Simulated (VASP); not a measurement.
# Be2SeO4 (Fmmm) in VASP: relaxation of cell and atoms with PBE

Aim: the relaxation of cell and atoms of Be2SeO4 with PBE.

Everything below comes from runs of VASP 6.6.1. Logs are shortened: lines on timing, memory, paths and dates and some standing lists are left out, and cuts for length are marked.

### 1 The cell of the first run

Symmetry: Fmmm, No. 69, orthorhombic system. The conventional cell has a = 5.568 Å, b = 6.379 Å, c = 9.867 Å, α = 90.00°, β = 90.00°, γ = 90.00°. Within 1.9 Å of Be (site symmetry mm2) lie 2 O at 1.41 Å. Within 3.6 Å of Se (site symmetry mmm) lie 10 O at 2.63 to 2.84 Å and 6 Be at 2.69 to 3.57 Å. O (site symmetry m2m) has 1 O at 1.12 Å within 1.5 Å. Within 1.9 Å of O (site symmetry 2/m) lie 2 Be at 1.41 Å.

The cell was generated, and may not be a known phase.

### 2 Relaxation of cell and atoms, PBE

The input, INCAR:

```
PREC     = Accurate       # precision mode
ENCUT    = 600            # plane-wave cutoff, eV
EDIFF    = 1E-7           # SCF threshold, eV
ISMEAR   = 0              # smearing method
SIGMA    = 0.15           # smearing width, eV
LREAL    = F              # projectors in reciprocal space
LASPH    = T              # aspherical terms in the spheres
NELM     = 120            # most SCF steps
ALGO     = Normal         # electronic algorithm
ISIF     = 3              # what is computed and relaxed
LWAVE    = F              # write WAVECAR
LCHARG   = F              # write CHGCAR
GGA      = PE             # functional
IBRION   = 2              # ionic algorithm
NSW      = 36             # ionic steps
EDIFFG   = -0.08          # ionic threshold
GGA_COMPAT= F            
NELMIN   = 4
```

The input, KPOINTS:

```
regular mesh
0
Gamma
  3 3 3
```

The input, POSCAR:

```
Be2SeO4
1.0
    0.0000000000      3.1897317900      4.9336575900
    2.7839604300      0.0000000000      4.9336575900
    2.7839604300      3.1897317900      0.0000000000
Be Se O
2 1 4
Direct
    0.2269407400      0.2269407400      0.7730592600
    0.7730592600      0.7730592600      0.2269407400
    0.5000000000      0.5000000000      0.5000000000
    0.9124576400      0.0875423600      0.9124576400
    0.0875423600      0.9124576400      0.0875423600
    0.5000000000      0.0000000000      0.5000000000
    0.0000000000      0.5000000000      0.0000000000
```

Potentials or basis: VASP PAW PBE potentials, release 64 (Be, Se, O).

Run with:

```console
$ cat potpaw_PBE.64/Be/POTCAR potpaw_PBE.64/Se/POTCAR potpaw_PBE.64/O/POTCAR > POTCAR
$ mpirun -np 1 vasp_std > vasp.out
```

OUTCAR:

```text
PREC = Accurate
   ENCUT = 600
   EDIFF = 1E-7
   ISMEAR = 0
   LREAL = F
   LASPH = T
   NELM = 120
   ISIF = 3
   GGA = PE
   IBRION = 2
   NSW = 36
   EDIFFG = -0.08
   NELMIN = 4

 ion  position               nearest neighbor table
   1  0.227  0.227  0.773-   6 1.41   7 1.41
   2  0.773  0.773  0.227-   6 1.41   7 1.41
   3  0.500  0.500  0.500-
   4  0.912  0.088  0.912-   5 1.12
   5  0.088  0.912  0.088-   4 1.12
   6  0.500  0.000  0.500-   1 1.41   2 1.41
   7  0.000  0.500  0.000-   1 1.41   2 1.41

  LATTYP: Found a face centered orthorhombic cell.
 ALAT       =     5.5679208600
 B/A-ratio  =     1.1457532785
 C/A-ratio  =     1.7721723114

  Lattice vectors:

 A1 = (   0.0000000000,   3.1897317900,   4.9336575900)
 A2 = (   2.7839604300,   0.0000000000,   4.9336575900)
 A3 = (   2.7839604300,   3.1897317900,   0.0000000000)

Analysis of symmetry for initial positions (statically):
=====================================================================
 Subroutine PRICEL returns:
 Original cell was already a primitive cell.

 Routine SETGRP: Setting up the symmetry group for a
 face centered orthorhombic supercell.

 Subroutine GETGRP returns: Found  8 space group operations
 (whereof  8 operations were pure point group operations)
 out of a pool of  8 trial point group operations.

The static configuration has the point symmetry D_2h.

Analysis of symmetry for dynamics (positions and initial velocities):
=====================================================================
 Subroutine PRICEL returns:
 Original cell was already a primitive cell.

 Routine SETGRP: Setting up the symmetry group for a
 face centered orthorhombic supercell.

 Subroutine GETGRP returns: Found  8 space group operations
 (whereof  8 operations were pure point group operations)
 out of a pool of  8 trial point group operations.

The dynamic configuration has the point symmetry D_2h.

 Subroutine INISYM returns: Found  8 space group operations
 (whereof  8 operations are pure point group operations),
 and found     1 'primitive' translations

----------------------------------------------------------------------------------------

                                     Primitive cell

  volume of cell :      87.6226

  direct lattice vectors                    reciprocal lattice vectors
     0.000000000  3.189731790  4.933657590    -0.179600254  0.156752991  0.101344690
     2.783960430  0.000000000  4.933657590     0.179600254 -0.156752991  0.101344690
     2.783960430  3.189731790  0.000000000     0.179600254  0.156752991 -0.101344690

  length of vectors
     5.874977967  5.664928322  4.233771908     0.259033777  0.259033777  0.259033777

  position of ions in fractional coordinates (direct lattice)
     0.226940740  0.226940740  0.773059260
     0.773059260  0.773059260  0.226940740
     0.500000000  0.500000000  0.500000000
     0.912457640  0.087542360  0.912457640
     0.087542360  0.912457640  0.087542360
     0.500000000  0.000000000  0.500000000
     0.000000000  0.500000000  0.000000000

  ion indices of the primitive-cell ions
   primitive index   ion index
                 1           1
                 2           2
                 3           3
                 4           4
                 5           5
                 6           6
                 7           7

----------------------------------------------------------------------------------------

 KPOINTS: regular mesh

Automatic generation of k-mesh.
 Grid dimensions read from file:
 generate k-points for:    3    3    3

 Generating k-lattice:

  Cartesian coordinates                     Fractional coordinates (reciprocal lattice)
    -0.059866751  0.052250997  0.033781563     0.333333333 -0.000000000 -0.000000000
     0.059866751 -0.052250997  0.033781563     0.000000000  0.333333333  0.000000000
     0.059866751  0.052250997 -0.033781563     0.000000000  0.000000000  0.333333333

  Length of vectors
     0.086344592  0.086344592  0.086344592

  Shift w.r.t. Gamma in fractional coordinates (k-lattice)
     0.000000000  0.000000000  0.000000000

 Subroutine IBZKPT returns following result:
 ===========================================

 Found      8 irreducible k-points:

 Following reciprocal coordinates:
            Coordinates               Weight
  0.000000  0.000000  0.000000      1.000000
  0.333333  0.000000  0.000000      8.000000
  0.333333  0.333333  0.000000      2.000000
 -0.333333  0.333333 -0.000000      4.000000
  0.333333  0.000000  0.333333      2.000000
 -0.333333 -0.000000  0.333333      4.000000
  0.000000  0.333333  0.333333      2.000000
 -0.333333  0.333333  0.333333      4.000000
   k-points           NKPTS =      8   k-points in BZ     NKDIM =      8   number of bands    NBANDS=     21
   number of dos      NEDOS =    301   number of ions     NIONS =      7
   total plane-waves  NPLWV =  82944
   dimension x,y,z NGX =    48 NGY =   48 NGZ =   36
   dimension x,y,z NGXF=    96 NGYF=   96 NGZF=   72
   ions per type =               2   1   4
   NGX,Y,Z   is equivalent  to a cutoff of  13.58, 14.09, 14.14 a.u.
   NGXF,Y,Z  is equivalent  to a cutoff of  27.17, 28.17, 28.27 a.u.
 SYSTEM =  unknown system
   PREC   = accura    normal or accurate (medium, high low for compatibility)
   ISTART =      0    job   : 0-new  1-cont  2-samecut
   ICHARG =      2    charge: 1-file 2-atom 10-const
   ISPIN  =      1    spin polarized calculation?
   LNONCOLLINEAR =      F non collinear calculations
   LSORBIT =      F    spin-orbit coupling
   LASPH  =      T    aspherical Exc in radial PAW
   ENCUT  =  600.0 eV  44.10 Ry    6.64 a.u.  11.73 11.31  8.46*2*pi/ulx,y,z
   NELM   =    120;   NELMIN=  4; NELMDL= -5     # of ELM steps
   EDIFF  = 0.1E-06   stopping-criterion for ELM
   LREAL  =      F    real-space projection
   EDIFFG = -.8E-01   stopping-criterion for IOM
   NSW    =     36    number of steps for IOM
   IBRION =      2    ionic relax: 0-MD 1-quasi-New 2-CG
   NFREE  =      1    steps in history (QN), initial steepest desc. (CG)
   ISIF   =      3    stress and relaxation
   ISYM   =      2    0-nonsym 1-usesym 2-fastsym
   POTIM  = 0.5000    time-step for ionic-motion
   TEBEG  =    0.0;   TEEND  =   0.0 temperature during run
   PSTRESS=    0.0 pullay stress
   NELECT =      34.0000    total number of electrons
   NUPDOWN=      -1.0000    fix difference up-down
   EMIN   =  10.00;   EMAX   =-10.00  energy-range for DOS
   EFERMI =   0.00;   METHOD = LEGACY
   ISMEAR =     0;   SIGMA  =   0.15  broadening in eV -4-tet -1-fermi 0-gaus
   EFERMI_NEDOS =   21; number of points for ismear=-14 and -15
   IALGO  =     38    algorithm
   IMIX   =      4    mixing-type and parameters
     AMIX     =   0.40;   BMIX     =  1.00
     AMIX_MAG =   1.60;   BMIX_MAG =  1.00
  volume/ion in A,a.u.               =      12.52        84.47
  Fermi-wavevector in a.u.,A,eV,Ry     =   1.194068  2.256461 19.399165  1.425798
  Thomas-Fermi vector in A             =   2.330067
   LORBIT       =      0    0 simple, 1 ext, 2 COOP (PROOUT), +10 PAW based schemes
   GGA     = PE    functional components
   LHFCALC =     F    Hartree Fock is set to
   AEXX    =    0.0000 exact exchange contribution
   IVDW    =     0    specifies the selected vdW correction
   LEPSILON=     F    determine dielectric tensor
   LRPA    =     F    only Hartree local field effects (RPA)
 conjugate gradient relaxation of ions
 non-spin polarized calculation
 Gauss-broadening in eV      SIGMA  =   0.15
  energy-cutoff  :      600.00
  volume of cell :       87.62
 maximum number of plane-waves:      2950
   NGX = 23   NGY = 23   NGZ = 17

--------------------------------------- Ionic step        1  -------------------------------------------

 number of electron      34.0000002 magnetization

 Free energy of the ion-electron system (eV)
  ---------------------------------------------------
  ext. energy  EPLUGINS =         0.00000000
  ---------------------------------------------------
  free energy    TOTEN  =       -33.85090004 eV

  energy without entropy =      -33.79592872  energy(sigma->0) =      -33.82341438

------------------------ aborting loop because EDIFF is reached ----------------------------------------

  FORCE on cell =-STRESS in cart. coord.  units (eV):
  Direction    XX          YY          ZZ          XY          YZ          ZX
  --------------------------------------------------------------------------------------
  -------------------------------------------------------------------------------------
  Total        7.2572573     22.7670026      2.7672341      0.0000000      0.0000000      0.0000000
  in kB      132.6987632    416.2940602     50.5988043      0.0000000      0.0000000      0.0000000
  external PRESSURE =     199.8638759 kB  Pullay stress =       0.0000000 kB
[... 104 lines left out ...]
  FREE ENERGIE OF THE ION-ELECTRON SYSTEM (eV)
  ---------------------------------------------------
  free  energy   TOTEN  =       -35.8640876357 eV

  energy  without entropy=      -35.8347606963  energy(sigma->0) =      -35.84942417

 E-fermi :  -0.2420     XC(G=0):  -7.6986

 val. band max:       -0.6320645574   @ k =  -0.3333   0.3333  -0.0000
 cond. band min:       0.1336347403   @ k =   0.3333   0.3333   0.0000
 fundamental gap:      0.7656992977
 Fermi energy:        -0.2420301995

 k-point     1 :       0.0000    0.0000    0.0000
  band No.  band energies     occupation
      1     -19.2909      2.00000
      2     -18.0549      2.00000
      3     -17.9798      2.00000
      4     -17.8505      2.00000
      5     -11.5654      2.00000
      6      -6.2710      2.00000
[... 166 lines left out ...]
      5     -11.6876      2.00000
      6      -5.9065      2.00000
[... 13 lines left out ...]
     20       4.1101      0.00000
     21       5.5132      0.00000

[... ionic steps 4 to 19 ...]

--------------------------------------- Ionic step       20  -------------------------------------------

 number of electron      33.9999998 magnetization

------------------------ aborting loop because EDIFF is reached ----------------------------------------

  FORCE on cell =-STRESS in cart. coord.  units (eV):
  Direction    XX          YY          ZZ          XY          YZ          ZX
  --------------------------------------------------------------------------------------
  -------------------------------------------------------------------------------------
  Total       -0.4760154     -0.0925379     -0.4988595     -0.0000000      0.0000000      0.0000000
  in kB       -6.6865267     -1.2998684     -7.0074160     -0.0000000      0.0000000      0.0000000
  external PRESSURE =      -4.9979370 kB  Pullay stress =       0.0000000 kB
[... 67 lines left out ...]
  energy  without entropy=      -37.9211736702  energy(sigma->0) =      -37.92117863

--------------------------------------- Ionic step       22  -------------------------------------------

 number of electron      33.9999997 magnetization

 Free energy of the ion-electron system (eV)
  ---------------------------------------------------
  ext. energy  EPLUGINS =         0.00000000
  ---------------------------------------------------
  free energy    TOTEN  =       -37.92468374 eV

  energy without entropy =      -37.92467118  energy(sigma->0) =      -37.92467746

 E-fermi :   0.3006     XC(G=0):  -8.0527

 val. band max:       -0.1147499888   @ k =  -0.3333   0.3333   0.3333
 cond. band min:       0.6980377434   @ k =   0.0000   0.3333   0.3333
 fundamental gap:      0.8127877322
 Fermi energy:         0.3005681301

 k-point     1 :       0.0000    0.0000    0.0000
  band No.  band energies     occupation
      1     -19.5054      2.00000
      2     -18.0698      2.00000
      3     -17.7163      2.00000
      4     -17.5870      2.00000
      5     -10.8650      2.00000
      6      -5.5674      2.00000
[... 215 lines left out ...]
  FREE ENERGIE OF THE ION-ELECTRON SYSTEM (eV)
  ---------------------------------------------------
  free  energy   TOTEN  =       -37.9246837367 eV

  energy  without entropy=      -37.9246711835  energy(sigma->0) =      -37.92467746

 reached required accuracy - stopping structural energy minimisation
```

Run time: 9.4 min. Hardware: 1 thread of Intel Xeon (Emerald Rapids), shared host; peak memory 0.3 GiB.

What came out:

| Item | Value |
| --- | --- |
| Free energy | -37.9247 eV |
| Relaxed volume | 16.11 Å³/atom |
| Relaxed cell | a = 6.600 Å, b = 6.205 Å, c = 4.586 Å, α = 73.70°, β = 64.47°, γ = 41.83° |
| Space group after relaxing (to 0.1 Å) | Fmmm (No. 69) |
| Energy gained by relaxing | 582.0 meV/atom |
| Ionic steps | 22 |
| Pressure after relaxing | -0.1 GPa |
| Largest force after relaxing | 0.035 eV/Å |
| Band gap on the k mesh | 0.81 eV (least direct gap 0.91 eV) |

Forces in eV/Å, atoms in the order of the input:
```
Be   0.000  0.000  0.035
Be   0.000  0.000 -0.035
Se   0.000  0.000  0.000
O    0.000  0.032  0.000
O    0.000 -0.032  0.000
O    0.000  0.000  0.000
O    0.000  0.000  0.000
```

Stress tensor (GPa, compression positive):
```
 0.76  0.00  0.00
 0.00 -0.48  0.00
 0.00  0.00 -0.59
```

The path:
```
step  energy change (eV)  largest force (eV/Å)  pressure (GPa)  volume (Å³)
   1              0.0000               16.3770           19.99        87.62
   2             -1.7712                3.3567          -12.37       108.47
   3             -2.0132                3.5562          -12.46       110.33
   4             -2.5428                3.6016          -12.38       114.09
   5             -3.3708                1.8235           -9.79       121.81
   6             -3.3990                0.5308           -7.68       124.76
   7             -3.4127                1.2328           -8.98       123.04
   8             -2.8070                6.6209           18.49       105.56
   9             -3.8707                1.0375           -0.45       115.48
  10             -3.8710                1.0974           -0.23       115.33
  11             -3.8767                0.6663            0.53       113.76
  12             -3.9293                0.1247           -0.02       114.54
  13             -3.9615                0.2522            0.44       114.26
  14             -4.0119                0.6907            1.89       113.26
  15             -4.0301                0.4647            1.17       113.73
  16             -4.0518                0.1576           -0.87       115.11
  17             -4.0570                0.1307           -0.93       115.03
  18             -4.0612                0.1707           -1.00       114.89
  19             -4.0615                0.1821           -1.01       114.85
  20             -4.0674                0.1566           -0.50       114.06
  21             -4.0703                0.2353            0.14       113.12
  22             -4.0738                0.0346           -0.10       112.78
```

Final structure:
```
Be Se O
1.0
     0.00000    3.61165    5.52428
     2.82639    0.00000    5.52428
     2.82639    3.61165    0.00000
Be Se O
2 1 4
Cartesian
  2.8264 3.6116 2.5012
  2.8264 3.6116 8.5473
  2.8264 3.6116 5.5243
  2.8264 5.3315 5.5243
  2.8264 1.8918 5.5243
  1.4132 3.6116 2.7621
  1.4132 0.0000 2.7621
```

Levels at points of the mesh, in eV from the valence-band top:
```
           k point  band 14  band 15  band 16  band 17  band 18  band 19  band 20  band 21
(0.00, 0.00, 0.00)    -2.07    -1.81    -1.46    -0.99     1.06     1.34     4.32     5.43
```

Caveat: the k points lie up to 0.51 Å⁻¹ apart in the final cell; the standard files for N, O and F lose accuracy on very short bonds; the volume moved by over 15 % at a fixed basis, so the end points are rough; the relaxation stopped at a loose force limit of 0.08 eV/Å, so its end isn't a converged minimum.
